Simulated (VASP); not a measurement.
# HfN (Fm-3m) in VASP: further runs

Runs on HfN. Level: PBEsol. Tasks: single point, relaxation of cell and atoms.

Everything below comes from runs of VASP 6.6.1. Logs are shortened: lines on timing, memory, paths and dates and some standing lists are left out, and cuts for length are marked.

### Step 1. The cell of the first run

It takes space group Fm-3m (No. 225, cubic). Conventional cell: a = 4.502 Å, b = 4.502 Å, c = 4.502 Å, α = 90.00°, β = 90.00°, γ = 90.00°. Within 3.0 Å of Hf (site symmetry m-3m) lie 6 N at 2.25 Å. Within 3.0 Å of N (site symmetry m-3m) lie 6 Hf at 2.25 Å.

### Step 2. Single point, PBEsol

File INCAR:

```
PREC = Accurate
ENCUT = 520
EDIFF = 1E-7
ISMEAR = 0
SIGMA = 0.2
LREAL = False
LASPH = True
NELM = 100
ALGO = Normal
ISIF = 2
LWAVE = False
LCHARG = True
GGA = PS
LELF = True
LVHAR = True
NBANDS = 14
```

File KPOINTS:

```
Automatic mesh
0
Gamma
  16 16 16
```

File POSCAR:

```
HfN
1.0
    0.0000000000      2.2508288425      2.2508288425
    2.2508288425      0.0000000000      2.2508288425
    2.2508288425      2.2508288425      0.0000000000
Hf N
1 1
Direct
    0.0000000000      0.0000000000      0.0000000000
    0.5000000000      0.5000000000      0.5000000000
```

Potentials or basis: VASP PAW PBE potentials, release 64 (Hf_pv, N).

Run with:

```sh
$ cat potpaw_PBE.64/Hf_pv/POTCAR potpaw_PBE.64/N/POTCAR > POTCAR
$ mpirun -np 1 vasp_std > vasp.out
```

OUTCAR:

```text
PREC = Accurate
   ENCUT = 520
   EDIFF = 1E-7
   ISMEAR = 0
   LREAL = False
   LASPH = True
   NELM = 100
   ISIF = 2
   GGA = PS

 ion  position               nearest neighbor table
   1  0.000  0.000  0.000-   2 2.25   2 2.25   2 2.25   2 2.25   2 2.25   2 2.25
   2  0.500  0.500  0.500-   1 2.25   1 2.25   1 2.25   1 2.25   1 2.25   1 2.25

  LATTYP: Found a face centered cubic cell.
 ALAT       =     4.5016576850

  Lattice vectors:

 A1 = (   0.0000000000,   2.2508288425,   2.2508288425)
 A2 = (   2.2508288425,   0.0000000000,   2.2508288425)
 A3 = (   2.2508288425,   2.2508288425,   0.0000000000)

Analysis of symmetry for initial positions (statically):
=====================================================================
 Subroutine PRICEL returns:
 Original cell was already a primitive cell.

 Routine SETGRP: Setting up the symmetry group for a
 face centered cubic supercell.

 Subroutine GETGRP returns: Found 48 space group operations
 (whereof 48 operations were pure point group operations)
 out of a pool of 48 trial point group operations.

The static configuration has the point symmetry O_h .

Analysis of symmetry for dynamics (positions and initial velocities):
=====================================================================
 Subroutine PRICEL returns:
 Original cell was already a primitive cell.

 Routine SETGRP: Setting up the symmetry group for a
 face centered cubic supercell.

 Subroutine GETGRP returns: Found 48 space group operations
 (whereof 48 operations were pure point group operations)
 out of a pool of 48 trial point group operations.

The dynamic configuration has the point symmetry O_h .

 Subroutine INISYM returns: Found 48 space group operations
 (whereof 48 operations are pure point group operations),
 and found     1 'primitive' translations

----------------------------------------------------------------------------------------

                                     Primitive cell

  volume of cell :      22.8064

  direct lattice vectors                    reciprocal lattice vectors
     0.000000000  2.250828842  2.250828842    -0.222140391  0.222140391  0.222140391
     2.250828842  0.000000000  2.250828842     0.222140391 -0.222140391  0.222140391
     2.250828842  2.250828842  0.000000000     0.222140391  0.222140391 -0.222140391

  length of vectors
     3.183152676  3.183152676  3.183152676     0.384758444  0.384758444  0.384758444

  position of ions in fractional coordinates (direct lattice)
     0.000000000  0.000000000  0.000000000
     0.500000000  0.500000000  0.500000000

  ion indices of the primitive-cell ions
   primitive index   ion index
                 1           1
                 2           2

----------------------------------------------------------------------------------------

 KPOINTS: Automatic mesh

Automatic generation of k-mesh.
 Grid dimensions read from file:
 generate k-points for:   16   16   16

 Generating k-lattice:

  Cartesian coordinates                     Fractional coordinates (reciprocal lattice)
    -0.013883774  0.013883774  0.013883774     0.062500000  0.000000000  0.000000000
     0.013883774 -0.013883774  0.013883774     0.000000000  0.062500000  0.000000000
     0.013883774  0.013883774 -0.013883774     0.000000000  0.000000000  0.062500000

  Length of vectors
     0.024047403  0.024047403  0.024047403

  Shift w.r.t. Gamma in fractional coordinates (k-lattice)
     0.000000000  0.000000000  0.000000000

 Subroutine IBZKPT returns following result:
 ===========================================

 Found    145 irreducible k-points:

 Following reciprocal coordinates:
            Coordinates               Weight
  0.000000  0.000000  0.000000      1.000000
  0.062500  0.000000  0.000000      8.000000
  0.125000  0.000000  0.000000      8.000000
  0.187500  0.000000  0.000000      8.000000
  0.250000  0.000000  0.000000      8.000000
  0.312500  0.000000  0.000000      8.000000
[... 16 lines left out ...]
 -0.125000  0.062500  0.000000     24.000000
 -0.062500  0.062500  0.000000     12.000000
 [... further k-points ...]
   k-points           NKPTS =    145   k-points in BZ     NKDIM =    145   number of bands    NBANDS=     14
   number of dos      NEDOS =    301   number of ions     NIONS =      2
   total plane-waves  NPLWV =  13824
   dimension x,y,z NGX =    24 NGY =   24 NGZ =   24
   dimension x,y,z NGXF=    48 NGYF=   48 NGZF=   48
   ions per type =               1   1
   NGX,Y,Z   is equivalent  to a cutoff of  12.53, 12.53, 12.53 a.u.
   NGXF,Y,Z  is equivalent  to a cutoff of  25.07, 25.07, 25.07 a.u.
 SYSTEM =  unknown system
   PREC   = accura    normal or accurate (medium, high low for compatibility)
   ISTART =      0    job   : 0-new  1-cont  2-samecut
   ICHARG =      2    charge: 1-file 2-atom 10-const
   ISPIN  =      1    spin polarized calculation?
   LNONCOLLINEAR =      F non collinear calculations
   LSORBIT =      F    spin-orbit coupling
   LASPH  =      T    aspherical Exc in radial PAW
   ENCUT  =  520.0 eV  38.22 Ry    6.18 a.u.   5.92  5.92  5.92*2*pi/ulx,y,z
   NELM   =    100;   NELMIN=  2; NELMDL= -5     # of ELM steps
   EDIFF  = 0.1E-06   stopping-criterion for ELM
   LREAL  =      F    real-space projection
   EDIFFG = 0.1E-05   stopping-criterion for IOM
   NSW    =      0    number of steps for IOM
   IBRION =     -1    ionic relax: 0-MD 1-quasi-New 2-CG
   NFREE  =      0    steps in history (QN), initial steepest desc. (CG)
   ISIF   =      2    stress and relaxation
   ISYM   =      2    0-nonsym 1-usesym 2-fastsym
   POTIM  = 0.5000    time-step for ionic-motion
   TEBEG  =    0.0;   TEEND  =   0.0 temperature during run
   PSTRESS=    0.0 pullay stress
   NELECT =      15.0000    total number of electrons
   NUPDOWN=      -1.0000    fix difference up-down
   EMIN   =  10.00;   EMAX   =-10.00  energy-range for DOS
   EFERMI =   0.00;   METHOD = LEGACY
   ISMEAR =     0;   SIGMA  =   0.20  broadening in eV -4-tet -1-fermi 0-gaus
   EFERMI_NEDOS =   21; number of points for ismear=-14 and -15
   IALGO  =     38    algorithm
   IMIX   =      4    mixing-type and parameters
     AMIX     =   0.40;   BMIX     =  1.00
     AMIX_MAG =   1.60;   BMIX_MAG =  1.00
  volume/ion in A,a.u.               =      11.40        76.95
  Fermi-wavevector in a.u.,A,eV,Ry     =   1.423703  2.690409 27.578066  2.026931
  Thomas-Fermi vector in A             =   2.544272
   LORBIT       =      0    0 simple, 1 ext, 2 COOP (PROOUT), +10 PAW based schemes
   GGA     = PS    functional components
   LHFCALC =     F    Hartree Fock is set to
   AEXX    =    0.0000 exact exchange contribution
   IVDW    =     0    specifies the selected vdW correction
   LEPSILON=     F    determine dielectric tensor
   LRPA    =     F    only Hartree local field effects (RPA)
 non-spin polarized calculation
 Gauss-broadening in eV      SIGMA  =   0.20
  energy-cutoff  :      520.00
  volume of cell :       22.81
 maximum number of plane-waves:       636
   NGX = 11   NGY = 11   NGZ = 11

 number of electron      15.0000001 magnetization

 Free energy of the ion-electron system (eV)
  ---------------------------------------------------
  ext. energy  EPLUGINS =         0.00000000
  ---------------------------------------------------
  free energy    TOTEN  =       -22.99905920 eV

  energy without entropy =      -22.98778464  energy(sigma->0) =      -22.99342192

 E-fermi :   8.2956     XC(G=0): -12.9508

 val. band max:        8.2951786509   @ k =   0.0625   0.0625   0.0000
 cond. band min:       8.3905927912   @ k =  -0.1250   0.0625   0.0000
 fundamental gap:      0.0954141402
 Fermi energy:         8.2956348462

 k-point     1 :       0.0000    0.0000    0.0000
  band No.  band energies     occupation
      1     -22.7218      2.00000
      2     -22.7218      2.00000
      3     -22.7218      2.00000
      4      -9.2076      2.00000
      5       5.2990      2.00000
      6       5.2990      2.00000
      7       5.2990      2.00000
      8       7.9181      1.99240
      9       7.9181      1.99240
     10       7.9181      1.99240
     11      10.2118      0.00000
     12      10.2658      0.00000
     13      10.2658      0.00000
     14      17.8601      0.00000

 k-point     2 :       0.0625    0.0000    0.0000
  band No.  band energies     occupation
      1     -22.7645      2.00000
      2     -22.7253      2.00000
      3     -22.7253      2.00000
      4      -9.1134      2.00000
      5       4.8844      2.00000
      6       5.0551      2.00000
      7       5.0551      2.00000
      8       8.0370      1.93261
      9       8.0565      1.90915
     10       8.0565      1.90915
     11      10.5042      0.00000
     12      10.5797      0.00000
     13      10.5797      0.00000
     14      18.1735      0.00000

 k-point     3 :       0.1250    0.0000    0.0000
  band No.  band energies     occupation
      1     -22.8838      2.00000
      2     -22.7352      2.00000
      3     -22.7352      2.00000
      4      -8.8432      2.00000
      5       3.9587      2.00000
      6       4.4929      2.00000
      7       4.4929      2.00000
      8       8.2398      1.30689
      9       8.4186      0.38462
     10       8.4186      0.38462
     11      11.2476      0.00000
     12      11.3943      0.00000
     13      11.3943      0.00000
     14      19.0451      0.00000
[... 324 lines left out ...]
 k-point    23 :      -0.1250    0.0625    0.0000
  band No.  band energies     occupation
      1     -22.9529      2.00000
      2     -22.7714      2.00000
      3     -22.7297      2.00000
      4      -8.6510      2.00000
      5       3.3540      2.00000
      6       4.0129      2.00000
      7       4.4615      2.00000
      8       8.2882      1.04203
      9       8.3906      0.50193
     10       9.1307      0.00000
     11      10.8534      0.00000
     12      12.1660      0.00000
     13      12.3765      0.00000
     14      19.6586      0.00000

 k-point    24 :      -0.0625    0.0625    0.0000
  band No.  band energies     occupation
      1     -22.8235      2.00000
      2     -22.7471      2.00000
      3     -22.7237      2.00000
      4      -8.9627      2.00000
      5       4.2625      2.00000
      6       4.6143      2.00000
      7       4.9349      2.00000
      8       8.0938      1.84646
      9       8.0952      1.84364
     10       8.5478      0.07452
     11      10.4020      0.00000
     12      11.2230      0.00000
     13      11.3295      0.00000
     14      18.6704      0.00000

 [... further k-points ...]

------------------------ aborting loop because EDIFF is reached ----------------------------------------

  FORCE on cell =-STRESS in cart. coord.  units (eV):
  Direction    XX          YY          ZZ          XY          YZ          ZX
  --------------------------------------------------------------------------------------
  -------------------------------------------------------------------------------------
  Total       -0.3093483     -0.3093483     -0.3093483      0.0000000     -0.0000000      0.0000000
  in kB      -21.7320621    -21.7320621    -21.7320621      0.0000000     -0.0000000      0.0000000
  external PRESSURE =     -21.7320621 kB  Pullay stress =       0.0000000 kB

 VOLUME and BASIS-vectors are now :
 -----------------------------------------------------------------------------
  energy-cutoff  :      520.00
  volume of cell :       22.81
      direct lattice vectors                 reciprocal lattice vectors
     0.000000000  2.250828842  2.250828842    -0.222140391  0.222140391  0.222140391
     2.250828842  0.000000000  2.250828842     0.222140391 -0.222140391  0.222140391
     2.250828842  2.250828842  0.000000000     0.222140391  0.222140391 -0.222140391

 POSITION                                       TOTAL-FORCE (eV/Angst)
 -----------------------------------------------------------------------------------
      0.00000      0.00000      0.00000        -0.000000      0.000000     -0.000000
      2.25083      2.25083      2.25083         0.000000      0.000000      0.000000
 -----------------------------------------------------------------------------------
    total drift:                                0.000000     -0.000000     -0.000000

  FREE ENERGIE OF THE ION-ELECTRON SYSTEM (eV)
  ---------------------------------------------------
  free  energy   TOTEN  =       -22.9990591966 eV

  energy  without entropy=      -22.9877846414  energy(sigma->0) =      -22.99342192
```

Run time: 16 s. Hardware: 1 thread of Intel Xeon 6975P-C (Granite Rapids), shared host; peak memory 0.17 GiB.

What came out:

* Free energy: -22.9991 eV
* Pressure: -2.2 GPa
* Band gap on the k mesh: zero (an odd number of electrons rules out a gap without spin polarisation)

Levels at points of the mesh, in eV from the Fermi level:
| k point | band 6 | band 7 | band 8 | band 9 | band 10 | band 11 |
| --- | --- | --- | --- | --- | --- | --- |
| (0.00, 0.00, 0.00) | -3.00 | -3.00 | -0.38 | -0.38 | -0.38 | 1.92 |
| (0.50, 0.00, 0.00) | -6.23 | -6.23 | 3.35 | 3.77 | 3.77 | 4.46 |
| (0.50, 0.50, 0.00) | -3.89 | -3.66 | -3.66 | 4.15 | 5.63 | 5.63 |

Caveat: the PAW data sets were made with another functional, which shifts forces and pressure a little; spin-orbit coupling is left out, which moves the levels of the heavy elements; an odd number of electrons without spin polarisation forces a metal; a magnetic or distorted state may lie lower.

### Step 3. Relaxation of cell and atoms, PBEsol

This run uses another cell than the first one, of 11.62 Å³/atom.

File INCAR:

```
PREC = Accurate
ENCUT = 600
EDIFF = 1E-6
ISMEAR = 0
SIGMA = 0.2
LREAL = F
LASPH = T
NELM = 100
ALGO = Normal
ISIF = 3
LWAVE = F
LCHARG = F
GGA = PS
IBRION = 2
NSW = 80
EDIFFG = -0.005
```

KPOINTS is that of step 2.

File POSCAR:

```
HfN
1.0
    0.0000000000      2.2650000000      2.2650000000
    2.2650000000      0.0000000000      2.2650000000
    2.2650000000      2.2650000000      0.0000000000
Hf N
1 1
Direct
    0.0000000000      0.0000000000      0.0000000000
    0.5000000000      0.5000000000      0.5000000000
```

Potentials or basis: VASP PAW PBE potentials, release 64 (Hf_pv, N).

Run with:

```sh
$ cat potpaw_PBE.64/Hf_pv/POTCAR potpaw_PBE.64/N/POTCAR > POTCAR
$ mpirun -np 1 vasp_std > vasp.out
```

OUTCAR:

```text
PREC = Accurate
   ENCUT = 600
   EDIFF = 1E-6
   ISMEAR = 0
   LREAL = F
   LASPH = T
   NELM = 100
   ISIF = 3
   GGA = PS
   IBRION = 2
   NSW = 80
   EDIFFG = -0.005

 ion  position               nearest neighbor table
   1  0.000  0.000  0.000-   2 2.27   2 2.27   2 2.27   2 2.27   2 2.27   2 2.27
   2  0.500  0.500  0.500-   1 2.27   1 2.27   1 2.27   1 2.27   1 2.27   1 2.27

  LATTYP: Found a face centered cubic cell.
 ALAT       =     4.5300000000

  Lattice vectors:

 A1 = (   0.0000000000,   2.2650000000,   2.2650000000)
 A2 = (   2.2650000000,   0.0000000000,   2.2650000000)
 A3 = (   2.2650000000,   2.2650000000,   0.0000000000)

Analysis of symmetry for initial positions (statically):
=====================================================================
 Subroutine PRICEL returns:
 Original cell was already a primitive cell.

 Routine SETGRP: Setting up the symmetry group for a
 face centered cubic supercell.

 Subroutine GETGRP returns: Found 48 space group operations
 (whereof 48 operations were pure point group operations)
 out of a pool of 48 trial point group operations.

The static configuration has the point symmetry O_h .

Analysis of symmetry for dynamics (positions and initial velocities):
[... 171 lines left out ...]
  external PRESSURE =     -73.9174400 kB  Pullay stress =       0.0000000 kB
[... 95 lines left out ...]
--------------------------------------- Ionic step        4  -------------------------------------------

 number of electron      15.0000002 magnetization

 Free energy of the ion-electron system (eV)
  ---------------------------------------------------
  ext. energy  EPLUGINS =         0.00000000
  ---------------------------------------------------
  free energy    TOTEN  =       -23.00309943 eV

  energy without entropy =      -22.99192382  energy(sigma->0) =      -22.99751162

 E-fermi :   8.3684     XC(G=0): -12.9934

 val. band max:        8.3669820802   @ k =   0.0625   0.0625   0.0000
 cond. band min:       8.4625708815   @ k =  -0.1250   0.0625   0.0000
 fundamental gap:      0.0955888013
 Fermi energy:         8.3684313366

 k-point     1 :       0.0000    0.0000    0.0000
  band No.  band energies     occupation
      1     -22.6167      2.00000
      2     -22.6167      2.00000
      3     -22.6167      2.00000
      4      -9.1837      2.00000
      5       5.3625      2.00000
      6       5.3625      2.00000
      7       5.3625      2.00000
      8       7.9857      1.99320
      9       7.9857      1.99320
     10       7.9857      1.99320
     11      10.3638      0.00000
[... 309 lines left out ...]
 k-point    24 :      -0.0625    0.0625    0.0000
  band No.  band energies     occupation
      1     -22.7219      2.00000
      2     -22.6429      2.00000
      3     -22.6186      2.00000
      4      -8.9345      2.00000
      5       4.3208      2.00000
      6       4.6694      2.00000
      7       4.9946      2.00000
      8       8.1637      1.85238
      9       8.1644      1.85098
     10       8.6232      0.07164
     11      10.5171      0.00000

 [... further k-points ...]

------------------------ aborting loop because EDIFF is reached ----------------------------------------

  FORCE on cell =-STRESS in cart. coord.  units (eV):
  Direction    XX          YY          ZZ          XY          YZ          ZX
  --------------------------------------------------------------------------------------
  -------------------------------------------------------------------------------------
  Total        0.0043608      0.0043608      0.0043608      0.0000000      0.0000000     -0.0000000
  in kB        0.3088429      0.3088429      0.3088429      0.0000000      0.0000000     -0.0000000
  external PRESSURE =       0.3088429 kB  Pullay stress =       0.0000000 kB
[... 17 lines left out ...]
  FREE ENERGIE OF THE ION-ELECTRON SYSTEM (eV)
  ---------------------------------------------------
  free  energy   TOTEN  =       -23.0030994255 eV

  energy  without entropy=      -22.9919238193  energy(sigma->0) =      -22.99751162

 reached required accuracy - stopping structural energy minimisation
```

CONTCAR:

```text
HfN
   1.00000000000000
     0.0000000000000000    2.2447628604808059    2.2447628604808059
     2.2447628604808059    0.0000000000000000    2.2447628604808059
     2.2447628604808059    2.2447628604808059    0.0000000000000000
  Hf              N
     1     1
Direct
     0.0000000000000000    0.0000000000000000    1.0000000000000000
     0.5000000000000000    0.5000000000000000    0.5000000000000000

  0.00000000E+00  0.00000000E+00  0.00000000E+00
  0.00000000E+00  0.00000000E+00  0.00000000E+00
```

Wall time 55 s (1 thread of Intel Xeon 6975P-C (Granite Rapids), shared host); peak memory 0.21 GiB.

What came out:

| Quantity | Value |
| --- | --- |
| Free energy | -23.0031 eV |
| Relaxed volume | 11.31 Å³/atom |
| Relaxed cell | a = 3.175 Å, b = 3.175 Å, c = 3.175 Å, α = 60.00°, β = 60.00°, γ = 60.00° |
| Space group after relaxing (to 0.1 Å) | Fm-3m (No. 225) |
| Energy gained by relaxing | 7.3 meV/atom |
| Ionic steps | 4 |
| Pressure after relaxing | 0.0 GPa |
| Band gap on the k mesh | zero (an odd number of electrons rules out a gap without spin polarisation) |

The path:
```csv
step,energy change (eV),largest force (eV/Å),pressure (GPa),volume (Å³)
1,0.0000,0.0000,-7.39,23.24
2,0.0431,0.0000,16.95,21.48
3,-0.0145,0.0000,-0.12,22.63
4,-0.0145,0.0000,0.03,22.62
```

Final structure:
```cif
data_structure
_symmetry_space_group_name_H-M 'P 1'
_symmetry_Int_Tables_number 1
_cell_length_a 3.1746
_cell_length_b 3.1746
_cell_length_c 3.1746
_cell_angle_alpha 60.000
_cell_angle_beta 60.000
_cell_angle_gamma 60.000
_cell_volume 22.62
loop_
_atom_site_label
_atom_site_type_symbol
_atom_site_fract_x
_atom_site_fract_y
_atom_site_fract_z
_atom_site_occupancy
Hf1 Hf 0.00000 0.00000 0.00000 1
N1 N 0.50000 0.50000 0.50000 1
```

Caveat: the PAW data sets were made with another functional, which shifts forces and pressure a little; spin-orbit coupling is left out, which moves the levels of the heavy elements; an odd number of electrons without spin polarisation forces a metal; a magnetic or distorted state may lie lower.

The gap in the log of VASP goes by the Fermi energy; the results here count the filled bands.